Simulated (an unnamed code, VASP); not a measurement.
**One calculation of CaSb4, two programs**

INCAR

```
PREC = Accurate
ENCUT = 600
EDIFF = 1E-6
ISMEAR = 0
SIGMA = 0.1
LREAL = F
LASPH = T
NELM = 60
ALGO = Normal
ISIF = 3
LWAVE = F
LCHARG = F
GGA = PE
IBRION = 2
NSW = 90
EDIFFG = -0.04
```

File KPOINTS:

```
Automatic mesh
0
Gamma
  6 6 4
```

POSCAR

```
CaSb4
1.0
    5.6731007200      0.0000000000      0.0000000000
   -2.8365503600      4.9130493400      0.0000000000
    0.0000000000      0.0000000000      6.3023389000
Ca Sb
1 4
Direct
    0.0000000000      0.0000000000      0.5000000000
    0.5000000000      0.0000000000      0.0000000000
    0.0000000000      0.5000000000      0.0000000000
    0.5000000000      0.5000000000      0.0000000000
    0.0000000000      0.0000000000      0.0000000000
```

Input for the unnamed code:

```yaml
crystal:
  lattice:
    - [5.67310072, 0.0, 0.0]
    - [-2.83655036, 4.91304934, 0.0]
    - [0.0, 0.0, 6.3023389]
  atoms:
    - { symbol: Ca, position: [0.0, 0.0, 0.5] }
    - { symbol: Sb, position: [0.5, 0.0, 0.0] }
    - { symbol: Sb, position: [0.0, 0.5, 0.0] }
    - { symbol: Sb, position: [0.5, 0.5, 0.0] }
    - { symbol: Sb, position: [0.0, 0.0, 0.0] }
basis:
  ecutwfc: 420
kpoints:
  mp_grid: { grid: [6, 6, 4] }
hamiltonian:
  xc: pbe
scf:
  occupations: { method: gaussian, width: 0.1 }
  lower_state_search: "off"
output:
  forces: true
  stress: true
  eigenvalues: true
relax:
  adjacent_minimum: "off"
  f_tol: 0.04
  max_steps: 70
  cell: { stress_tol: 0.4 }
```

Alike in both runs: task relaxation of cell and atoms; functional PBE; k mesh 6 × 6 × 4; occupations gaussian, width 0.1 eV; no spin polarisation.

|  | VASP | unnamed code |
| --- | --- | --- |
| version | VASP 6.6.1 | unnamed code |
| potentials or method | VASP PAW PBE potentials, release 64 (Ca_sv, Sb) | scalar-relativistic, plane waves, PAW |
| plane-wave cutoff (eV) | 600 | 420 |
| valence electrons in the cell | 30 | 70 |

```tsv
	VASP	unnamed code	unnamed code less VASP
gap on the k mesh at the Fermi level, each at its own relaxed structure (eV)	none	none	-
relaxed volume (Å³/atom)	41.68	41.52	-0.159
relaxed length of the cell vector where the two differ most in proportion (Å)	6.391	6.382	-0.0091
```

A gap of «none» marks a metal or a gap that the smearing closes. VASP's potentials hold 30 valence electrons a cell and the unnamed code's 70, so a difference there can come from the potentials and not from the codes.

Neither program's run includes spin-orbit coupling. Noted on VASP's run: the volume moved by over 15 %.

Run times:

- unnamed code: 44 s of wall time on 1 thread of an Intel Xeon at 2.8 GHz (Skylake/Cascade Lake), started by `dft run input.yaml --threads 1 --pin off --max-ram 2560MiB --backend cpu --events-out ev --progress --plain --runs-dir out`.

Each time is that of a single run on a host shared with other jobs, which can slow it. The unnamed code's time covers its whole relaxation, of 6 steps. The unnamed code was a development build.
